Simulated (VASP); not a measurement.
A run of VASP 6.6.1 is set up as follows.

File INCAR:

```
  PREC = Accurate
  ENCUT = 400
  EDIFF = 1E-6
  ISMEAR = 0
  SIGMA = 0.04
  LREAL = F
  LASPH = T
  NELM = 120
  ALGO = Normal
  ISIF = 2
  LWAVE = F
  LCHARG = F
  LDIPOL = T
  IDIPOL = 3
  DIPOL = 0.5 0.5 0.379
  GGA = PS
  IVDW = 12
  NBANDS = 18
  GGA_COMPAT = F
  NELMDL = -8
```

KPOINTS

```
Automatic mesh
0
Gamma
  12 12 1
```

The input POSCAR:

```
TaS2
1.0
    3.2276466876      0.0000000000      0.0000000000
   -1.6138233438      2.7952240259      0.0000000000
    0.0000000000      0.0000000000     24.5200000000
S Ta
2 1
Direct
    0.6666666667      0.3333333333      0.3146506246
    0.6666666667      0.3333333333      0.4432083290
    0.3333333333      0.6666666667      0.3792546990
```

Potentials or basis: VASP PAW PBE potentials, release 64 (S, Ta_pv).

Command:

```console
$ cat potpaw_PBE.64/S/POTCAR potpaw_PBE.64/Ta_pv/POTCAR > POTCAR
$ mpirun -np 1 vasp_std > vasp.out
```

(1) Predict the dispersion energy per atom.

(2) Estimate the largest force.

Results:

(1) -0.246 eV.

(2) 0.207 eV/Å.

Caveat: the PAW data sets were made with another functional, which shifts forces and pressure a little.

The PBEsol+D3(BJ) single point behind this (3 atoms in its input) took 2.8 min of wall time on one MPI rank of AMD EPYC 7R13. The host was shared with other jobs.
